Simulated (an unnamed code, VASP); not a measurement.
## WCl4F2 in VASP and in the unnamed code

```xyz
7
Lattice="-3.7417 5.2409 3.2803 3.7417 -5.2409 3.2803 3.7417 5.2409 -3.2803" Properties=species:S:1:pos:R:3 pbc="T T T"
W     0.0000    0.0000    0.0603
Cl    1.6561    0.0000    1.6328
Cl    2.0856    5.2409   -1.6475
Cl    3.7417    2.9446    3.2515
Cl    3.7417   -2.9446    3.2515
F     1.2939    0.0000    5.2611
F     2.4479    5.2409    1.9808
```

Alike in both runs: functional PBE; k mesh 6 × 6 × 6; occupations gaussian, width 0.02 eV; no spin polarisation.

The unnamed code relaxed the structure, and its values are those at the end. VASP's run is a single point on that final structure, the one shown.

```csv
,VASP,unnamed code
version,VASP 6.6.1,unnamed code
potentials or method,"VASP PAW PBE potentials, release 64 (W_sv, Cl, F)","scalar-relativistic, plane waves, PAW"
plane-wave cutoff (eV),520,420
valence electrons in the cell,56,56
```

The unnamed code gave:

```
gap on the k mesh at the Fermi level (eV) : 2.22
least direct gap on the mesh (eV)         : 2.22
pressure (GPa)                            : 0.0
rms of the force components (eV/Å)        : 0.003
```

Question: Estimate VASP's values.

Answer: gap on the k mesh at the Fermi level (eV): 2.22; least direct gap on the mesh (eV): 2.22; pressure (GPa): 0.2; rms of the force components (eV/Å): 0.172.

One of these differences is far larger than is usual between the two programs; its cause wasn't traced. The functional is the same, so the differences come from potentials, cutoffs and numerics. The unnamed code's warnings: xc potential rough in thin density.

Neither program's run includes spin-orbit coupling.

How long it took:

- unnamed code: 25 s of wall time on 1 thread of an AMD EPYC 9R45 (Zen 5), started by `dft run input.yaml --threads 1 --pin off --max-ram 2560MiB --backend cpu --events-out ev --progress --plain --runs-dir out`.

Each run was timed once on a host shared with other jobs, which can slow it. The unnamed code's time covers its whole relaxation, of 2 steps. The unnamed code was a development build. These times show the scale of the cost.
